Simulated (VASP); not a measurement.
# Zr8Rh4O (a cell with a defect) in VASP: single point with LDA

Aim: the single point of Zr8Rh4O (a cell with a defect) with LDA.

Everything below comes from runs of VASP 6.6.1. Logs are shortened: lines on timing, memory, paths and dates and some standing lists are left out, and cuts for length are marked.

## (1) The cell of the first run

The cell holds a defect, 13 atoms: a = 6.478 Å, b = 6.496 Å, c = 5.680 Å, α = 90.00°, β = 90.00°, γ = 90.00°.

## (2) Single point, LDA

File INCAR:

```
PREC     = Accurate       # precision mode
ENCUT    = 520            # plane-wave cutoff, eV
EDIFF    = 1E-6           # SCF threshold, eV
ISMEAR   = -1             # smearing method
SIGMA    = 0.05           # smearing width, eV
LREAL    = F              # projectors in reciprocal space
LASPH    = T              # aspherical terms in the spheres
NELM     = 120            # most SCF steps
ALGO     = Normal         # electronic algorithm
ISIF     = 2              # what is computed and relaxed
LWAVE    = F              # write WAVECAR
LCHARG   = F              # write CHGCAR
GGA      = CA             # functional
NBANDS   = 93             # bands
GGA_COMPAT= F
```

File KPOINTS:

```
regular mesh
0
Gamma
  3 3 4
```

File POSCAR:

```
Zr8Rh4O
1.0
    6.4775420000      0.0000000000      0.0000000000
    0.0000000000      6.4959970000      0.0000000000
    0.0000000000      0.0000000000      5.6796670000
Zr Rh O
8 4 1
Direct
    0.1687806887      0.8300959806     -0.0006593696
    0.3349236485      0.6644027083      0.4993320911
    0.3333866457      0.3300512608     -0.0006632431
    0.1891728375      0.1763800076      0.4993380774
    0.6608553059      0.3384927672      0.4993475850
    0.8310683281      0.1680257857     -0.0006769763
    0.8230472300      0.8100294689      0.4993382535
    0.6689137639      0.6657944885     -0.0006613064
    0.4841470731     -0.0090524980      0.2436674544
    0.0081801091      0.5148173560      0.2436632288
    0.0081876737      0.5148252070      0.7550039465
    0.4841401260     -0.0090628121      0.7549993688
    0.8810136623      0.1176315198      0.4993621985
```

Potentials or basis: VASP PAW LDA potentials, release 64 (Zr_sv, Rh_pv, O).

On the command line:

```sh
$ cat potpaw_LDA.64/Zr_sv/POTCAR potpaw_LDA.64/Rh_pv/POTCAR potpaw_LDA.64/O/POTCAR > POTCAR
$ mpirun -np 1 vasp_std > vasp.out
```

OUTCAR:

```text
PREC = Accurate
   ENCUT = 520
   EDIFF = 1E-6
   ISMEAR = -1
   LREAL = F
   LASPH = T
   NELM = 120
   ISIF = 2
   GGA = CA

 ion  position               nearest neighbor table
   1  0.169  0.830  0.999-  12 2.68   9 2.68  11 2.68  10 2.68   6 3.10   2 3.22   2 3.22   8 3.41
                             8 3.41   3 3.42   3 3.42   7 3.62   7 3.62   4 3.63   4 3.63
   2  0.335  0.664  0.499-  11 2.74  10 2.74  12 2.75   9 2.75   5 2.99   1 3.22   1 3.22   7 3.30
                             4 3.31   7 3.45   4 3.46   8 3.57   8 3.57   3 3.58   3 3.58
   3  0.333  0.330  0.999-   9 2.78  12 2.78  10 2.79  11 2.79   8 3.08   4 3.15   4 3.15   6 3.39
                             1 3.42   1 3.42   6 3.42   5 3.54   5 3.55   2 3.58   2 3.58
   4  0.189  0.176  0.499-  13 2.03  12 2.69   9 2.69  11 2.88  10 2.88   3 3.15   3 3.15   5 3.23
                             2 3.31   7 3.36   2 3.46   5 3.58   1 3.63   1 3.63   6 3.67   6 3.67
   5  0.661  0.338  0.499-  13 2.02  11 2.91  10 2.91  12 2.92   9 2.92   2 2.99   4 3.23   7 3.24
                             6 3.24   6 3.24   3 3.54   3 3.55   8 3.55   8 3.55   4 3.58   7 3.59
   6  0.831  0.168  0.999-  13 2.88  13 2.88   9 2.88  12 2.88  10 2.88  11 2.88   1 3.10   5 3.24
                             5 3.24   3 3.39   8 3.40   3 3.42   8 3.43   4 3.67   4 3.67   7 3.67
   7  0.823  0.810  0.499-  13 2.03  11 2.69  10 2.69  12 2.88   9 2.88   8 3.15   8 3.15   5 3.24
                             2 3.30   4 3.36   2 3.45   5 3.59   1 3.62   1 3.62   6 3.67   6 3.67
   8  0.669  0.666  0.999-  10 2.78  11 2.78  12 2.80   9 2.80   3 3.08   7 3.15   7 3.15   6 3.40
                             1 3.41   1 3.41   6 3.43   5 3.55   5 3.55   2 3.57   2 3.57
   9  0.484  0.991  0.244-   1 2.68   4 2.69   2 2.75  12 2.78   3 2.78   8 2.80   6 2.88   7 2.88
                            12 2.90   5 2.92
  10  0.008  0.515  0.244-   1 2.68   7 2.69   2 2.74  11 2.78   8 2.78   3 2.79   4 2.88   6 2.88
                            11 2.90   5 2.91
  11  0.008  0.515  0.755-   1 2.68   7 2.69   2 2.74  10 2.78   8 2.78   3 2.79   4 2.88   6 2.88
                            10 2.90   5 2.91
  12  0.484  0.991  0.755-   1 2.68   4 2.69   2 2.75   9 2.78   3 2.78   8 2.80   6 2.88   7 2.88
                             9 2.90   5 2.92
  13  0.881  0.118  0.499-   5 2.02   4 2.03   7 2.03   6 2.88   6 2.88

  LATTYP: Found a simple orthorhombic cell.
 ALAT       =     5.6796670000
 B/A-ratio  =     1.1404791865
 C/A-ratio  =     1.1437284968

  Lattice vectors:

 A1 = (   0.0000000000,   0.0000000000,   5.6796670000)
 A2 = (   6.4775420000,   0.0000000000,   0.0000000000)
 A3 = (   0.0000000000,   6.4959970000,   0.0000000000)

Analysis of symmetry for initial positions (statically):
=====================================================================
 Subroutine PRICEL returns:
 Original cell was already a primitive cell.

[... 155 lines left out ...]
   IMIX   =      4    mixing-type and parameters
     AMIX     =   0.40;   BMIX     =  1.00
     AMIX_MAG =   1.60;   BMIX_MAG =  1.00
  volume/ion in A,a.u.               =      18.38       124.06
  Fermi-wavevector in a.u.,A,eV,Ry     =   1.438093  2.717601 28.138350  2.068110
  Thomas-Fermi vector in A             =   2.557098
   LORBIT       =      0    0 simple, 1 ext, 2 COOP (PROOUT), +10 PAW based schemes
   GGA     = CA    functional components
   LHFCALC =     F    Hartree Fock is set to
   AEXX    =    0.0000 exact exchange contribution
   IVDW    =     0    specifies the selected vdW correction
   LEPSILON=     F    determine dielectric tensor
   LRPA    =     F    only Hartree local field effects (RPA)
 non-spin polarized calculation
  energy-cutoff  :      520.00
  volume of cell :      238.99
 maximum number of plane-waves:      6456
   NGX = 25   NGY = 25   NGZ = 21

 number of electron     161.9999989 magnetization

 Free energy of the ion-electron system (eV)
  ---------------------------------------------------
  ext. energy  EPLUGINS =         0.00000000
  ---------------------------------------------------
  free energy    TOTEN  =      -125.80572703 eV

  energy without entropy =     -125.69758837  energy(sigma->0) =     -125.75165770

 E-fermi :   9.7303     XC(G=0): -12.1764

 val. band max:        9.7016302838   @ k =   0.3333   0.3333   0.2500
 cond. band min:       9.7352351575   @ k =   0.0000   0.3333   0.0000
 fundamental gap:      0.0336048737
 Fermi energy:         9.7302919688

 k-point     1 :       0.0000    0.0000    0.0000
  band No.  band energies     occupation
      1     -38.9231      2.00000
      2     -38.8008      2.00000
      3     -38.7806      2.00000
      4     -38.7008      2.00000
      5     -38.6652      2.00000
      6     -38.5928      2.00000
[... 1813 lines left out ...]
     92      11.3612      0.00000
     93      11.4900      0.00000

------------------------ aborting loop because EDIFF is reached ----------------------------------------

  FORCE on cell =-STRESS in cart. coord.  units (eV):
  Direction    XX          YY          ZZ          XY          YZ          ZX
  --------------------------------------------------------------------------------------
  -------------------------------------------------------------------------------------
  Total       -1.5098205     -1.6896314     -7.1929404     -0.5122542     -0.0007424      0.0008165
  in kB      -10.1217819    -11.3272279    -48.2212118     -3.4341334     -0.0049771      0.0054735
  external PRESSURE =     -23.2234072 kB  Pullay stress =       0.0000000 kB

 VOLUME and BASIS-vectors are now :
 -----------------------------------------------------------------------------
  energy-cutoff  :      520.00
  volume of cell :      238.99
      direct lattice vectors                 reciprocal lattice vectors
     6.477542000  0.000000000  0.000000000     0.154379547  0.000000000  0.000000000
     0.000000000  6.495997000  0.000000000     0.000000000  0.153940958  0.000000000
     0.000000000  0.000000000  5.679667000     0.000000000  0.000000000  0.176066660

 POSITION                                       TOTAL-FORCE (eV/Angst)
 -----------------------------------------------------------------------------------
      1.09328      5.39230      5.67592        -0.018036      0.018961     -0.000018
      2.16948      4.31596      2.83604         0.015179     -0.014494      0.000201
      2.15953      2.14401      5.67590         0.012735      0.015237     -0.000033
      1.22538      1.14576      2.83607         0.026013      0.017358     -0.000174
      4.28072      2.19885      2.83613        -0.067078      0.066370     -0.000453
      5.38328      1.09149      5.67582         0.012376     -0.012374      0.000034
      5.33132      5.26195      2.83608        -0.017232     -0.027532     -0.000162
      4.33292      4.32500      5.67591        -0.015551     -0.012223     -0.000063
      3.13608      6.43719      1.38395         0.016196      0.001516      0.002589
      0.05299      3.34425      1.38393        -0.000956     -0.016521      0.002841
      0.05304      3.34430      4.28817        -0.001128     -0.016534     -0.002880
      3.13604      6.43712      4.28814         0.016288      0.001796     -0.002612
      5.70680      0.76413      2.83621         0.021194     -0.021561      0.000731
 -----------------------------------------------------------------------------------
    total drift:                               -0.000366      0.000454     -0.000118

  FREE ENERGIE OF THE ION-ELECTRON SYSTEM (eV)
  ---------------------------------------------------
  free  energy   TOTEN  =      -125.8057270278 eV

  energy  without entropy=     -125.6975883657  energy(sigma->0) =     -125.75165770
```

stdout:

```text
POSCAR found type information on POSCAR ZrRhO
 POSCAR found :  3 types and      13 ions
 scaLAPACK will be used
 LDA part: xc-table for (Slater(with rela. corr.)+CA(PZ))
 , standard interpolation
 POSCAR, INCAR and KPOINTS ok, starting setup
 FFT: planning ... GRIDC
 FFT: planning ... GRID_SOFT
 FFT: planning ... GRID
 WAVECAR not read
 entering main loop
```

Wall time 9.3 min (1 thread of Intel Xeon 8259CL, shared host); peak memory 0.44 GiB.

What came out:

```yaml
Free_energy: -125.8057 eV
Pressure: -2.3 GPa
Largest_force: 0.094 eV/Å
Band_gap_on_the_k_mesh: zero (bands 81 and 82 overlap by 0.25 eV)
```

Forces in eV/Å, atoms in the order of the input:
```
Zr  -0.018  0.019  0.000
Zr   0.015 -0.014  0.000
Zr   0.013  0.015  0.000
Zr   0.026  0.017  0.000
Zr  -0.067  0.066  0.000
Zr   0.012 -0.012  0.000
Zr  -0.017 -0.028  0.000
Zr  -0.016 -0.012  0.000
Rh   0.016  0.002  0.003
Rh  -0.001 -0.017  0.003
Rh  -0.001 -0.017 -0.003
Rh   0.016  0.002 -0.003
O    0.021 -0.022  0.001
```

Stress tensor (GPa, compression positive):
```
-1.01 -0.34  0.00
-0.34 -1.13  0.00
 0.00  0.00 -4.82
```

Levels at points of the mesh, in eV from the Fermi level:
```csv
k point,band 79,band 80,band 81,band 82,band 83,band 84
"(0.00, 0.00, 0.00)",-0.28,-0.09,0.03,0.47,0.55,0.61
"(0.00, 0.00, 0.50)",-0.33,-0.32,-0.29,-0.18,0.22,0.88
```

The gap in the log of VASP goes by the Fermi energy; the results here count the filled bands.